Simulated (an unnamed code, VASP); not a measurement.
# Two plane-wave programs on Ti3Zn

```
Ti Zn
1.0
     3.84016    0.06901    0.06901
     0.06901    3.84016    0.06901
     0.06901    0.06901    3.84016
Ti Zn
3 1
Direct
  0.00000 0.50000 0.50000
  0.50000 0.00000 0.50000
  0.50000 0.50000 0.00000
  0.00000 0.00000 0.00000
```

Alike in both runs: task single point; functional LDA; k mesh 12 × 12 × 12; occupations gaussian, width 0.15 eV; no spin polarisation.

```csv
,VASP,unnamed code
version,VASP 6.6.1,unnamed code
potentials or method,"VASP PAW LDA potentials, release 64 (Ti_sv, Zn)","scalar-relativistic, plane waves, PAW"
plane-wave cutoff (eV),550,520
valence electrons in the cell,48,48
```

The unnamed code gave:

* gap on the k mesh at the Fermi level (eV): none
* pressure (GPa): 8.3
* traceless stress, the component that is largest in VASP (GPa): -3.40

**Question.** Estimate VASP's values.

**Answer.** gap on the k mesh at the Fermi level (eV): none; pressure (GPa): 8.5; traceless stress, the component that is largest in VASP (GPa): -3.41.

LDA's correlation is that of Perdew and Zunger in VASP and of Perdew and Wang (1992) in the unnamed code. A gap of «none» marks a metal or a gap that the smearing closes.

Time and hardware:

- unnamed code: 8.7 s of wall time on 2 threads of an Intel Xeon Platinum 8488C (Sapphire Rapids), started by `dft run input.yaml --threads 2 --pin off --max-ram 4096MiB --backend cpu --events-out ev --progress --plain --runs-dir out`.

Each time is that of a single run on a shared host, so it is rough. A time includes anything else that the run computed. The unnamed code was a development build. These times show the scale of the cost.
